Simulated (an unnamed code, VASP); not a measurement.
# One calculation of BN, two programs

```
CELL_PARAMETERS angstrom
0.00000 3.08755 2.49365
1.15956 0.00000 2.49365
1.15956 3.08755 0.00000
ATOMIC_POSITIONS crystal
B 0.99980 0.99980 0.00020
N 0.66690 0.66690 0.33310
```

Change from the starting cell: strain +e along x and -e along y +0.0000, strain +e along z and -e/2 along x and y +0.1500.

Alike in both runs: functional PBE; dispersion D3(BJ); k mesh 12 × 12 × 12; occupations gaussian, width 0.05 eV; no spin polarisation.

The unnamed code relaxed the structure, and its values are those at the end. VASP's run is a single point on that final structure, the one shown.

```csv
,VASP,unnamed code
version,VASP 6.6.1,unnamed code
potentials or method,"VASP PAW PBE potentials, release 64 (B, N)","scalar-relativistic, plane waves, PAW"
plane-wave cutoff (eV),600,520
valence electrons in the cell,8,8
```

|  | VASP | unnamed code | unnamed code less VASP |
| --- | --- | --- | --- |
| gap on the k mesh at the Fermi level (eV) | 2.04 | 2.04 | +0.002 |
| least direct gap on the mesh (eV) | 4.19 | 4.20 | +0.003 |
| pressure (GPa) | -11.5 | -11.6 | -0.03 |
| rms of the force components (eV/Å) | 0.021 | 0.001 | -0.0201 |

The unnamed code's warnings: stress scf threshold loose.

How long it took:

- unnamed code: 9.3 s of wall time on 1 thread of an AMD EPYC 9R45 (Zen 5), started by `dft run input.yaml --threads 1 --pin off --max-ram 2048MiB --backend cpu --events-out ev --progress --plain --runs-dir out`.

Each run was timed once on a shared host, so it is rough. The unnamed code's time covers its whole relaxation, of 4 steps. The unnamed code was a development build.
